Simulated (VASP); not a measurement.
La:

```
La
1.0
     3.31754    0.00000    0.00000
     0.00000    3.31754    0.00000
     0.00000    0.00000    3.31754
La
1
Direct
  0.00000 0.00000 0.00000
```

This isn't the form of La at room conditions, which is double hcp.

Base run:

- Program: VASP 6.6.1
- Functional: PBE
- Potentials or basis: VASP PAW PBE potentials, release 64 (La)
- Cutoff: 400 eV
- k mesh: 11 × 11 × 11
- Occupations: fermi-dirac, width 0.05 eV
- Spin: no spin polarisation

Its results: band gap on the k mesh zero (an odd number of electrons rules out a gap without spin polarisation); pressure 0.0 GPa.

**Question.** The run is repeated on the same cell with these changes: functional from PBE to r2SCAN; cutoff from 400 eV to 440 eV. What comes out?

**Answer.** Band gap on the k mesh zero (an odd number of electrons rules out a gap without spin polarisation); pressure -0.6 GPa.

Caveats: spin-orbit coupling is left out, which moves the levels of the heavy elements; the PAW data sets were made with another functional, which shifts forces and pressure a little (at least some runs).

Time and hardware: of two timed runs behind this, the shorter took 22 s of wall time and the longer 1.8 min, on one MPI rank of Intel Xeon 8481C. Launch command: `mpirun -np 1 vasp_std > vasp.out`. The hosts were shared with other jobs.
